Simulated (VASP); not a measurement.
# Au (Fm-3m) in VASP: notebook, part 2 of 2

VASP 6.6.1. Earlier steps stand in the parts before.

## (3) Relaxation of cell and atoms, LDA

This run uses another cell than the first one, of 16.85 Å³/atom.

File INCAR:

```
ALGO = Normal
EDIFF = 1E-7
EDIFFG = -0.02
ENCUT = 600
IBRION = 2
ISIF = 3
ISMEAR = 1
LASPH = T
LCHARG = F
LREAL = F
LWAVE = F
NELM = 80
NSW = 80
PREC = Accurate
SIGMA = 0.1
```

File KPOINTS:

```
k-points
0
Gamma
  18 18 18
```

File POSCAR:

```
Au
1.0
    0.0000000000      2.0350000000      2.0350000000
    2.0350000000      0.0000000000      2.0350000000
    2.0350000000      2.0350000000      0.0000000000
Au
1
Direct
    0.0000000000      0.0000000000      0.0000000000
```

Potentials or basis: VASP PAW LDA potentials, release 64 (Au).

Launch:

```bash
> cat potpaw_LDA.64/Au/POTCAR > POTCAR
> mpirun -np 1 vasp_std > vasp.out
```

OUTCAR:

```text
EDIFF = 1E-7
   EDIFFG = -0.02
   ENCUT = 600
   IBRION = 2
   ISIF = 3
   ISMEAR = 1
   LASPH = T
   LREAL = F
   NELM = 80
   NSW = 80
   PREC = Accurate

 ion  position               nearest neighbor table
   1  0.000  0.000  0.000-

  LATTYP: Found a face centered cubic cell.
 ALAT       =     4.0700000000

  Lattice vectors:

 A1 = (   0.0000000000,   2.0350000000,   2.0350000000)
 A2 = (   2.0350000000,   0.0000000000,   2.0350000000)
 A3 = (   2.0350000000,   2.0350000000,   0.0000000000)

Analysis of symmetry for initial positions (statically):
=====================================================================
 Subroutine PRICEL returns:
 Original cell was already a primitive cell.

 Routine SETGRP: Setting up the symmetry group for a
 face centered cubic supercell.

 Subroutine GETGRP returns: Found 48 space group operations
 (whereof 48 operations were pure point group operations)
 out of a pool of 48 trial point group operations.

The static configuration has the point symmetry O_h .

Analysis of symmetry for dynamics (positions and initial velocities):
=====================================================================
 Subroutine PRICEL returns:
 Original cell was already a primitive cell.

 Routine SETGRP: Setting up the symmetry group for a
 face centered cubic supercell.

 Subroutine GETGRP returns: Found 48 space group operations
 (whereof 48 operations were pure point group operations)
 out of a pool of 48 trial point group operations.

The dynamic configuration has the point symmetry O_h .

 Subroutine INISYM returns: Found 48 space group operations
 (whereof 48 operations are pure point group operations),
 and found     1 'primitive' translations

----------------------------------------------------------------------------------------

                                     Primitive cell

  volume of cell :      16.8548

  direct lattice vectors                    reciprocal lattice vectors
     0.000000000  2.035000000  2.035000000    -0.245700246  0.245700246  0.245700246
     2.035000000  0.000000000  2.035000000     0.245700246 -0.245700246  0.245700246
     2.035000000  2.035000000  0.000000000     0.245700246  0.245700246 -0.245700246

  length of vectors
     2.877924599  2.877924599  2.877924599     0.425565309  0.425565309  0.425565309

  position of ions in fractional coordinates (direct lattice)
     0.000000000  0.000000000  0.000000000

  ion indices of the primitive-cell ions
   primitive index   ion index
                 1           1

----------------------------------------------------------------------------------------

 KPOINTS: k-points

Automatic generation of k-mesh.
 Grid dimensions read from file:
 generate k-points for:   18   18   18

 Generating k-lattice:

  Cartesian coordinates                     Fractional coordinates (reciprocal lattice)
    -0.013650014  0.013650014  0.013650014     0.055555556  0.000000000  0.000000000
     0.013650014 -0.013650014  0.013650014     0.000000000  0.055555556  0.000000000
     0.013650014  0.013650014 -0.013650014     0.000000000  0.000000000  0.055555556

  Length of vectors
     0.023642517  0.023642517  0.023642517

  Shift w.r.t. Gamma in fractional coordinates (k-lattice)
     0.000000000  0.000000000  0.000000000

 Subroutine IBZKPT returns following result:
 ===========================================

 Found    195 irreducible k-points:

 Following reciprocal coordinates:
            Coordinates               Weight
  0.000000  0.000000  0.000000      1.000000
  0.055556  0.000000  0.000000      8.000000
  0.111111  0.000000  0.000000      8.000000
  0.166667  0.000000  0.000000      8.000000
  0.222222  0.000000  0.000000      8.000000
  0.277778  0.000000  0.000000      8.000000
[... 16 lines left out ...]
 -0.277778  0.055556  0.000000     24.000000
 -0.222222  0.055556  0.000000     24.000000
 [... further k-points ...]
   k-points           NKPTS =    195   k-points in BZ     NKDIM =    195   number of bands    NBANDS=      9
   number of dos      NEDOS =    301   number of ions     NIONS =      1
   total plane-waves  NPLWV =  13824
   dimension x,y,z NGX =    24 NGY =   24 NGZ =   24
   dimension x,y,z NGXF=    48 NGYF=   48 NGZF=   48
   ions per type =               1
   NGX,Y,Z   is equivalent  to a cutoff of  13.86, 13.86, 13.86 a.u.
   NGXF,Y,Z  is equivalent  to a cutoff of  27.73, 27.73, 27.73 a.u.
 SYSTEM =  unknown system
   PREC   = accura    normal or accurate (medium, high low for compatibility)
   ISTART =      0    job   : 0-new  1-cont  2-samecut
   ICHARG =      2    charge: 1-file 2-atom 10-const
   ISPIN  =      1    spin polarized calculation?
   LNONCOLLINEAR =      F non collinear calculations
   LSORBIT =      F    spin-orbit coupling
   LASPH  =      T    aspherical Exc in radial PAW
   ENCUT  =  600.0 eV  44.10 Ry    6.64 a.u.   5.75  5.75  5.75*2*pi/ulx,y,z
   NELM   =     80;   NELMIN=  2; NELMDL= -5     # of ELM steps
   EDIFF  = 0.1E-06   stopping-criterion for ELM
   LREAL  =      F    real-space projection
   EDIFFG = -.2E-01   stopping-criterion for IOM
   NSW    =     80    number of steps for IOM
   IBRION =      2    ionic relax: 0-MD 1-quasi-New 2-CG
   NFREE  =      1    steps in history (QN), initial steepest desc. (CG)
   ISIF   =      3    stress and relaxation
   ISYM   =      2    0-nonsym 1-usesym 2-fastsym
   POTIM  = 0.5000    time-step for ionic-motion
   TEBEG  =    0.0;   TEEND  =   0.0 temperature during run
   PSTRESS=    0.0 pullay stress
   NELECT =      11.0000    total number of electrons
   NUPDOWN=      -1.0000    fix difference up-down
   EMIN   =  10.00;   EMAX   =-10.00  energy-range for DOS
   EFERMI =   0.00;   METHOD = LEGACY
   ISMEAR =     1;   SIGMA  =   0.10  broadening in eV -4-tet -1-fermi 0-gaus
   EFERMI_NEDOS =   21; number of points for ismear=-14 and -15
   IALGO  =     38    algorithm
   IMIX   =      4    mixing-type and parameters
     AMIX     =   0.40;   BMIX     =  1.00
     AMIX_MAG =   1.60;   BMIX_MAG =  1.00
  volume/ion in A,a.u.               =      16.85       113.74
  Fermi-wavevector in a.u.,A,eV,Ry     =   1.420032  2.683470 27.436005  2.016489
  Thomas-Fermi vector in A             =   2.540990
   LORBIT       =      0    0 simple, 1 ext, 2 COOP (PROOUT), +10 PAW based schemes
   GGA     = CA    functional components
   LHFCALC =     F    Hartree Fock is set to
   AEXX    =    0.0000 exact exchange contribution
   IVDW    =     0    specifies the selected vdW correction
   LEPSILON=     F    determine dielectric tensor
   LRPA    =     F    only Hartree local field effects (RPA)
 conjugate gradient relaxation of ions
 non-spin polarized calculation
 Methfessel and Paxton  Order N= 1 SIGMA  =   0.10
  energy-cutoff  :      600.00
  volume of cell :       16.85
 maximum number of plane-waves:       588
   NGX = 11   NGY = 11   NGZ = 11

--------------------------------------- Ionic step        1  -------------------------------------------

 number of electron      10.9999999 magnetization

 Free energy of the ion-electron system (eV)
  ---------------------------------------------------
  ext. energy  EPLUGINS =         0.00000000
  ---------------------------------------------------
  free energy    TOTEN  =        -4.44375655 eV

  energy without entropy =       -4.44359365  energy(sigma->0) =       -4.44370225

------------------------ aborting loop because EDIFF is reached ----------------------------------------

  FORCE on cell =-STRESS in cart. coord.  units (eV):
  Direction    XX          YY          ZZ          XY          YZ          ZX
  --------------------------------------------------------------------------------------
  -------------------------------------------------------------------------------------
  Total       -0.2519212     -0.2519212     -0.2519212      0.0000000     -0.0000000      0.0000000
  in kB      -23.9470556    -23.9470556    -23.9470556      0.0000000     -0.0000000      0.0000000
  external PRESSURE =     -23.9470556 kB  Pullay stress =       0.0000000 kB
[... 22 lines left out ...]
--------------------------------------- Ionic step        2  -------------------------------------------

 number of electron      11.0000000 magnetization

 E-fermi :  10.1011     XC(G=0): -13.2605

 val. band max:       10.0877720971   @ k =   0.5000   0.1667   0.0556
 cond. band min:      10.1290198442   @ k =   0.5000   0.2778   0.1111
 fundamental gap:      0.0412477471
 Fermi energy:        10.1010645537

 k-point     1 :       0.0000    0.0000    0.0000
  band No.  band energies     occupation
      1      -0.3160      2.00000
      2       5.1384      2.00000
      3       5.1384      2.00000
      4       5.1384      2.00000
      5       6.8115      2.00000
      6       6.8115      2.00000
      7      24.5212      0.00000
      8      28.7528      0.00000
      9      28.7528      0.00000
[... 310 lines left out ...]
--------------------------------------- Ionic step        3  -------------------------------------------

 number of electron      10.9999999 magnetization

 Free energy of the ion-electron system (eV)
  ---------------------------------------------------
  ext. energy  EPLUGINS =         0.00000000
  ---------------------------------------------------
  free energy    TOTEN  =        -4.44539271 eV

  energy without entropy =       -4.44524105  energy(sigma->0) =       -4.44534216

 E-fermi :   9.6680     XC(G=0): -13.1212

 val. band max:        9.6657041885   @ k =   0.4444   0.4444   0.0000
 cond. band min:       9.6844108649   @ k =   0.5000   0.2778   0.1111
 fundamental gap:      0.0187066764
 Fermi energy:         9.6679522292

 k-point     1 :       0.0000    0.0000    0.0000
  band No.  band energies     occupation
      1      -0.4756      2.00000
      2       4.8540      2.00000
      3       4.8540      2.00000
      4       4.8540      2.00000
      5       6.4588      2.00000
      6       6.4588      2.00000
      7      24.1442      0.00000
      8      28.2364      0.00000
      9      28.2364      0.00000
[... 304 lines left out ...]
  FREE ENERGIE OF THE ION-ELECTRON SYSTEM (eV)
  ---------------------------------------------------
  free  energy   TOTEN  =        -4.4453927111 eV

  energy  without entropy=       -4.4452410505  energy(sigma->0) =       -4.44534216

 reached required accuracy - stopping structural energy minimisation
```

OSZICAR:

```text
N       E                     dE             d eps       ncg     rms          rms(c)
DAV:   1     0.488705486044E+02    0.48871E+02   -0.63022E+03  3598   0.123E+03
DAV:   2    -0.431434070790E+01   -0.53185E+02   -0.50547E+02  3652   0.218E+02
DAV:   3    -0.476952033958E+01   -0.45518E+00   -0.45468E+00  4130   0.213E+01
[... 22 lines left out ...]
DAV:   3    -0.444543169392E+01    0.31461E-02   -0.14271E-02  3631   0.112E+00    0.520E-01
DAV:   4    -0.444538774116E+01    0.43953E-04   -0.44315E-04  3732   0.187E-01    0.334E-02
DAV:   5    -0.444539180130E+01   -0.40601E-05   -0.21537E-05  4093   0.396E-02    0.263E-03
DAV:   6    -0.444539271365E+01   -0.91235E-06   -0.43282E-07  3769   0.629E-03    0.624E-04
DAV:   7    -0.444539271108E+01    0.25702E-08   -0.60206E-09  1853   0.728E-04
   3 F= -.44453927E+01 E0= -.44453422E+01  d E =-.163616E-02
```

CONTCAR:

```text
Au
   1.00000000000000
     0.0000000000000000    2.0263315022550779    2.0263315022550779
     2.0263315022550779   -0.0000000000000000    2.0263315022550779
     2.0263315022550779    2.0263315022550779    0.0000000000000000
  Au
     1
Direct
     0.0000000000000000    0.0000000000000000    0.0000000000000000

  0.00000000E+00  0.00000000E+00  0.00000000E+00
```

Wall time 41 s (1 thread of Oxide Virtual Turin-like, shared host); peak memory 0.14 GiB.

Results:

- Free energy: -4.4454 eV
- Relaxed volume: 16.64 Å³/atom
- Relaxed cell: a = 2.866 Å, b = 2.866 Å, c = 2.866 Å, α = 60.00°, β = 60.00°, γ = 60.00°
- Space group after relaxing (to 0.1 Å): Fm-3m (No. 225)
- Energy gained by relaxing: 1.6 meV/atom
- Ionic steps: 3
- Pressure after relaxing: 0.0 GPa
- Band gap on the k mesh: zero (an odd number of electrons rules out a gap without spin polarisation)

The path:
| step | energy change (eV) | largest force (eV/Å) | pressure (GPa) | volume (Å³) |
| --- | --- | --- | --- | --- |
| 1 | 0.0000 | 0.0000 | -2.39 | 16.85 |
| 2 | 0.0042 | 0.0000 | 4.91 | 16.25 |
| 3 | -0.0016 | 0.0000 | -0.02 | 16.64 |

Final structure:
```
CELL_PARAMETERS angstrom
0.00000 2.02633 2.02633
2.02633 0.00000 2.02633
2.02633 2.02633 0.00000
ATOMIC_POSITIONS crystal
Au 0.00000 0.00000 0.00000
```

Levels at points of the mesh, in eV from the Fermi level:
```tsv
k point	band 4	band 5	band 6	band 7	band 8	band 9
(0.00, 0.00, 0.00)	-4.81	-3.21	-3.21	14.48	18.57	18.57
(0.50, 0.00, 0.00)	-1.95	-1.95	-1.09	3.21	13.94	17.22
(0.50, 0.50, 0.00)	-1.61	-1.61	0.92	5.97	10.01	10.01
```

Caveat: spin-orbit coupling is left out, which moves the levels of the heavy elements. LDA usually gives volumes a few per cent too small.

The gap in the log of VASP goes by the Fermi energy; the results here count the filled bands.